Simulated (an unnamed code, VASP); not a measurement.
# CaSiH6 in VASP and in the unnamed code

```xyz
8
Lattice="3.0807 0.0000 0.0000 0.0000 2.8770 3.6425 0.0000 -2.8770 3.6425" Properties=species:S:1:pos:R:3 pbc="T T T"
Ca    1.5403    0.0000    4.2104
Si    0.0000    0.0000    7.0614
H     0.0000    1.7070    4.4566
H     0.0000   -1.7070    4.4566
H     0.0000    0.0000    2.8304
H     1.5403    1.8562    2.6680
H     1.5403   -1.8562    2.6680
H     1.5403    0.0000    0.7883
```

Alike in both runs: task single point; functional r2SCAN; dispersion rVV10; k mesh 10 × 6 × 6; occupations fermi-dirac, width 0.03 eV; no spin polarisation.

```csv
,VASP,unnamed code
version,VASP 6.6.1,unnamed code
potentials or method,"VASP PAW PBE potentials, release 64 (Ca_sv, Si, H)","plane waves, PAW"
plane-wave cutoff (eV),520,500
valence electrons in the cell,20,20
```

VASP gave:

- pressure (GPa): 0.0
- traceless stress, the component that is largest in VASP (GPa): 0.45
- rms of the force components (eV/Å): 0.023

Problem. Which values does the unnamed code return?

Solution. Pressure (GPa): 0.0; traceless stress, the component that is largest in VASP (GPa): 0.46; rms of the force components (eV/Å): 0.020.

VASP's potentials were made for PBE, not for r2SCAN. Atom by atom the forces differ by 0.010 eV/Å (rms over components).

Cost of the runs:

|  | VASP | unnamed code |
| --- | --- | --- |
| wall time | not given | 17 s |
| run on | 1 core | 4 threads |
| processor | AMD EPYC 7571 | Intel Xeon at 2.5 GHz (Skylake/Cascade Lake) |
| launch command | `mpirun -np 1 vasp_std > vasp.out` | `dft run input.yaml --threads 4 --pin off --max-ram 4608MiB --backend cpu --events-out ev --progress --plain --runs-dir out` |

Each time is that of a single run on a shared host, so it is rough. A run may also have computed things that aren't shown. The unnamed code was a development build.
